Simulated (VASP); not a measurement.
# Si3O8 (P4/mbm) in VASP: single point with PBE

Aim: the single point of Si3O8 with PBE.

All numbers are computed with VASP 6.6.1; they aren't measurements. Logs are shortened: lines on timing, memory, paths and dates and some standing lists are left out, and cuts for length are marked.

### Step 1. The cell of the first run

It takes space group P4/mbm (No. 127, tetragonal). Conventional cell: a = 9.011 Å, b = 9.011 Å, c = 3.571 Å, α = 90.00°, β = 90.00°, γ = 90.00°. Si (site symmetry 4/m) has 6 O at 1.75 to 1.79 Å within 2.3 Å. Si (site symmetry m2m) has 5 O at 1.74 to 1.79 Å within 2.3 Å. Within 2.4 Å of O (site symmetry 4/m) lie 2 Si at 1.79 Å. O (site symmetry m) has 2 Si at 1.75 Å within 2.3 Å. Within 2.5 Å of O (site symmetry m2m) lie 2 Si at 1.79 Å and 6 O at 2.50 Å. O (site symmetry mmm) has 2 Si at 1.74 Å within 2.3 Å.

The cell was generated, and may not be a known phase.

### Step 2. Single point, PBE, collinear spin, ferromagnetic start

File INCAR:

```
  PREC = Accurate
  ENCUT = 600
  EDIFF = 1E-6
  ISMEAR = 0
  SIGMA = 0.1
  LREAL = False
  LASPH = True
  NELM = 200
  ALGO = Normal
  ISIF = 2
  LWAVE = False
  LCHARG = False
  ISPIN = 2
  MAGMOM = 0 0 0 0 0 0 1 1 1 1 1 1 1 1 1 1 1 1 1 1 1 1
  LORBIT = 11
  GGA = PE
  NBANDS = 81
  GGA_COMPAT = False
```

File KPOINTS:

```
regular mesh
0
Gamma
  2 2 6
```

File POSCAR:

```
Si3O8
1.0
    9.0114044000      0.0000000000      0.0000000000
    0.0000000000      9.0114044000      0.0000000000
    0.0000000000      0.0000000000      3.5714757600
Si O
6 16
Direct
    0.5000000000      0.5000000000      0.0000000000
    0.0000000000      0.0000000000      0.0000000000
    0.8631799800      0.6368200200      0.0000000000
    0.1368200200      0.3631799800      0.0000000000
    0.6368200200      0.1368200200      0.0000000000
    0.3631799800      0.8631799800      0.0000000000
    0.5000000000      0.5000000000      0.5000000000
    0.6815899900      0.5684100100      0.0000000000
    0.3184100100      0.4315899900      0.0000000000
    0.5684100100      0.3184100100      0.0000000000
    0.4315899900      0.6815899900      0.0000000000
    0.0000000000      0.0000000000      0.5000000000
    0.9315899900      0.8184100100      0.0000000000
    0.0684100100      0.1815899900      0.0000000000
    0.8184100100      0.0684100100      0.0000000000
    0.1815899900      0.9315899900      0.0000000000
    0.8631799800      0.6368200200      0.5000000000
    0.0000000000      0.5000000000      0.0000000000
    0.1368200200      0.3631799800      0.5000000000
    0.6368200200      0.1368200200      0.5000000000
    0.5000000000      0.0000000000      0.0000000000
    0.3631799800      0.8631799800      0.5000000000
```

Potentials or basis: VASP PAW PBE potentials, release 64 (Si, O).

Started as:

```console
$ cat potpaw_PBE.64/Si/POTCAR potpaw_PBE.64/O/POTCAR > POTCAR
$ mpirun -np 1 vasp_std > vasp.out
```

OUTCAR:

```text
PREC = Accurate
   ENCUT = 600
   EDIFF = 1E-6
   ISMEAR = 0
   LREAL = False
   LASPH = True
   NELM = 200
   ISIF = 2
   ISPIN = 2
   LORBIT = 11
   GGA = PE

 ion  position               nearest neighbor table
   1  0.500  0.500  0.000-   8 1.75   9 1.75  10 1.75  11 1.75   7 1.79   7 1.79
   2  0.000  0.000  0.000-  13 1.75  14 1.75  15 1.75  16 1.75  12 1.79  12 1.79
   3  0.863  0.637  0.000-  18 1.74  13 1.75   8 1.75  17 1.79  17 1.79
   4  0.137  0.363  0.000-  18 1.74  14 1.75   9 1.75  19 1.79  19 1.79
   5  0.637  0.137  0.000-  21 1.74  15 1.75  10 1.75  20 1.79  20 1.79
   6  0.363  0.863  0.000-  21 1.74  16 1.75  11 1.75  22 1.79  22 1.79
   7  0.500  0.500  0.500-   1 1.79   1 1.79
   8  0.682  0.568  0.000-   1 1.75   3 1.75
   9  0.318  0.432  0.000-   1 1.75   4 1.75
  10  0.568  0.318  0.000-   1 1.75   5 1.75
  11  0.432  0.682  0.000-   1 1.75   6 1.75
  12  0.000  0.000  0.500-   2 1.79   2 1.79
[... 8 lines left out ...]
  21  0.500  0.000  0.000-   5 1.74   6 1.74
  22  0.363  0.863  0.500-   6 1.79   6 1.79

  LATTYP: Found a simple tetragonal cell.
 ALAT       =     9.0114044000
 C/A-ratio  =     0.3963284302

  Lattice vectors:

 A1 = (   9.0114044000,   0.0000000000,   0.0000000000)
 A2 = (   0.0000000000,   9.0114044000,   0.0000000000)
 A3 = (   0.0000000000,   0.0000000000,   3.5714757600)

Analysis of symmetry for initial positions (statically):
=====================================================================
 Subroutine PRICEL returns:
 Original cell was already a primitive cell.

 Routine SETGRP: Setting up the symmetry group for a
 simple tetragonal supercell.

 Subroutine GETGRP returns: Found 16 space group operations
 (whereof  8 operations were pure point group operations)
 out of a pool of 16 trial point group operations.

The static configuration has the point symmetry C_4h.
 The point group associated with its full space group is D_4h.

Analysis of symmetry for dynamics (positions and initial velocities):
=====================================================================
 Subroutine PRICEL returns:
 Original cell was already a primitive cell.

 Routine SETGRP: Setting up the symmetry group for a
 simple tetragonal supercell.

 Subroutine GETGRP returns: Found 16 space group operations
 (whereof  8 operations were pure point group operations)
 out of a pool of 16 trial point group operations.

The dynamic configuration has the point symmetry C_4h.
 The point group associated with its full space group is D_4h.

[... 185 lines left out ...]
  ext. energy  EPLUGINS =         0.00000000
  ---------------------------------------------------
  free energy    TOTEN  =      -148.19128014 eV

  energy without entropy =     -148.13625831  energy(sigma->0) =     -148.16376923

 E-fermi :   0.7496     XC(G=0):  -8.8884

 val. band max:        0.7396534388   @ k =   0.5000   0.5000   0.3333
 cond. band min:       0.7500940090   @ k =   0.5000   0.5000   0.0000
 fundamental gap:      0.0104405701
 Fermi energy:         0.7495639332

 spin component 1

 k-point     1 :       0.0000    0.0000    0.0000
  band No.  band energies     occupation
      1     -19.3281      1.00000
      2     -18.9639      1.00000
      3     -18.6581      1.00000
      4     -18.3482      1.00000
      5     -18.3482      1.00000
      6     -18.1441      1.00000
[... 889 lines left out ...]
     71       9.8960      0.00000
     72       9.8960      0.00000
 Fermi energy:         0.7495639332

 spin component 2

 k-point     1 :       0.0000    0.0000    0.0000
  band No.  band energies     occupation
      1     -18.6895      1.00000
      2     -18.2617      1.00000
      3     -18.0481      1.00000
      4     -17.6799      1.00000
      5     -17.6799      1.00000
      6     -17.4617      1.00000
[... 889 lines left out ...]
     71       9.9661      0.00000
     72       9.9661      0.00000
 [bands above 72 left out]

------------------------ aborting loop because EDIFF is reached ----------------------------------------

  FORCE on cell =-STRESS in cart. coord.  units (eV):
  Direction    XX          YY          ZZ          XY          YZ          ZX
  --------------------------------------------------------------------------------------
  -------------------------------------------------------------------------------------
  Total      -23.0742333    -23.0742333    -25.8185852      0.0000000     -0.0000000      0.0000000
  in kB     -127.4691809   -127.4691809   -142.6298273      0.0000000     -0.0000000      0.0000000
  external PRESSURE =    -132.5227297 kB  Pullay stress =       0.0000000 kB

 VOLUME and BASIS-vectors are now :
 -----------------------------------------------------------------------------
  energy-cutoff  :      600.00
  volume of cell :      290.02
      direct lattice vectors                 reciprocal lattice vectors
     9.011404400  0.000000000  0.000000000     0.110970494  0.000000000  0.000000000
     0.000000000  9.011404400  0.000000000     0.000000000  0.110970494  0.000000000
     0.000000000  0.000000000  3.571475760     0.000000000  0.000000000  0.279996300

 POSITION                                       TOTAL-FORCE (eV/Angst)
 -----------------------------------------------------------------------------------
      4.50570      4.50570      0.00000        -0.000000     -0.000000     -0.000000
      0.00000      0.00000      0.00000        -0.000000     -0.000000     -0.000000
      7.77846      5.73864      0.00000         0.458941     -0.458941     -0.000000
      1.23294      3.27276      0.00000        -0.458941      0.458941     -0.000000
      5.73864      1.23294      0.00000        -0.458941     -0.458941     -0.000000
      3.27276      7.77846      0.00000         0.458941      0.458941     -0.000000
[... 14 lines left out ...]
      4.50570      0.00000      0.00000        -0.000000     -0.000000     -0.000000
      3.27276      7.77846      1.78574        -0.249561     -0.249561      0.000000
 -----------------------------------------------------------------------------------
    total drift:                               -0.000000      0.000000      0.000000

  FREE ENERGIE OF THE ION-ELECTRON SYSTEM (eV)
  ---------------------------------------------------
  free  energy   TOTEN  =      -148.1912801442 eV

  energy  without entropy=     -148.1362583122  energy(sigma->0) =     -148.16376923

 total charge

# of ion       s       p       d       tot
------------------------------------------
    1        0.557   0.835   0.000   1.393
    2        0.557   0.835   0.000   1.393
    3        0.568   0.793   0.000   1.361
    4        0.568   0.793   0.000   1.361
    5        0.568   0.793   0.000   1.361
    6        0.568   0.793   0.000   1.361
[... 14 lines left out ...]
   21        1.549   3.506   0.000   5.055
   22        1.562   3.438   0.000   5.000
--------------------------------------------------
tot         28.336  60.314   0.000  88.650

 magnetization (x)

# of ion       s       p       d       tot
------------------------------------------
    1       -0.009  -0.017   0.000  -0.027
    2       -0.009  -0.017   0.000  -0.027
    3       -0.009  -0.017   0.000  -0.026
    4       -0.009  -0.017   0.000  -0.026
    5       -0.009  -0.017   0.000  -0.026
    6       -0.009  -0.017   0.000  -0.026
[... 14 lines left out ...]
   21        0.005   0.312   0.000   0.317
   22        0.009   0.475   0.000   0.484
--------------------------------------------------
tot          0.065   6.735   0.000   6.800
```

stdout:

```text
POSCAR found type information on POSCAR SiO
 POSCAR found :  2 types and      22 ions
 scaLAPACK will be used
 -----------------------------------------------------------------------------
|                                                                             |
|                                                                             |
|     You have a (more or less) 'large supercell' and for larger cells it     |
|     might be more efficient to use real-space projection operators.         |
|     Therefore, try LREAL= Auto in the INCAR file.                           |
|     Mind: For very accurate calculation, you might also keep the            |
|     reciprocal projection scheme (i.e. LREAL=.FALSE.).                      |
|                                                                             |
 -----------------------------------------------------------------------------

 LDA part: xc-table for (Slater+PW92), standard interpolation
 POSCAR, INCAR and KPOINTS ok, starting setup
 FFT: planning ... GRIDC
 FFT: planning ... GRID_SOFT
 FFT: planning ... GRID
 WAVECAR not read
 entering main loop
```

It took 23 min on 1 thread of Oxide Virtual Turin-like, shared host; peak memory 0.76 GiB.

Results:

```
Free energy                                           : -148.1913 eV
Pressure                                              : -13.3 GPa
Largest force                                         : 2.175 eV/Å
Net moment                                            : 7.91 μB per cell
Site moments                                          : Si -0.03; O +0.60, +0.40, +0.48, +0.32 (each value once) μB
Valence electrons inside the program's atomic spheres : Si 1.39, 1.36 (each value once); O 4.99, 5.04, 5.00, 5.05 (each value once)
```

Forces in eV/Å, atoms in the order of the input:
```
Si   0.000  0.000  0.000
Si   0.000  0.000  0.000
Si   0.459 -0.459  0.000
Si  -0.459  0.459  0.000
Si  -0.459 -0.459  0.000
Si   0.459  0.459  0.000
O    0.000  0.000  0.000
O    1.966  0.930  0.000
O   -1.966 -0.930  0.000
O    0.930 -1.966  0.000
O   -0.930  1.966  0.000
O    0.000  0.000  0.000
O   -0.930 -1.966  0.000
O    0.930  1.966  0.000
O   -1.966  0.930  0.000
O    1.966 -0.930  0.000
O   -0.250  0.250  0.000
O    0.000  0.000  0.000
O    0.250 -0.250  0.000
O    0.250  0.250  0.000
O    0.000  0.000  0.000
O   -0.250 -0.250  0.000
```

Caveat: the cell stands under tension; forces of over 1 eV/Å act on the atoms, so gaps and moduli don't describe the material at rest.
